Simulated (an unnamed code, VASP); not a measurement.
**Nb: VASP beside the unnamed code**

```
Nb
1.0
     3.31123    0.00000    0.00000
     0.00000    3.31123    0.00000
     0.00000    0.00000   24.27810
Nb
6
Direct
  0.25000 0.25000 0.33670
  0.75000 0.75000 0.39719
  0.25000 0.25000 0.46415
  0.75000 0.75000 0.53585
  0.25000 0.25000 0.60281
  0.75000 0.75000 0.66330
```

Alike in both runs: functional PBE; k mesh 10 × 10 × 1; occupations fermi-dirac, width 0.05 eV; no spin polarisation.

The unnamed code relaxed the structure, and its values are those at the end. VASP's run is a single point on that final structure, the one shown.

|  | VASP | unnamed code |
| --- | --- | --- |
| version | VASP 6.6.1 | unnamed code |
| potentials or method | VASP PAW PBE potentials, release 64 (Nb_sv) | PAW with the unnamed code's default frozen-core files, scalar-relativistic |
| plane-wave cutoff (eV) | 520 | 420 |
| valence electrons in the cell | 78 | 78 |

|  | VASP | unnamed code | unnamed code less VASP |
| --- | --- | --- | --- |
| rms of the force components (eV/Å) | 0.008 | 0.004 | -0.0045 |

The unnamed code's warnings: stress scf threshold loose.

Run times:

- unnamed code: 72 s of wall time on 2 threads of an Arm Neoverse V1, started by `dft run input.yaml --threads 2 --pin off --max-ram 5120MiB --backend cpu --events-out ev --progress --plain --runs-dir out`.

Each run was timed once on a host shared with other jobs, which can slow it. The unnamed code's time covers its whole relaxation, of 6 steps. The unnamed code was a development build.
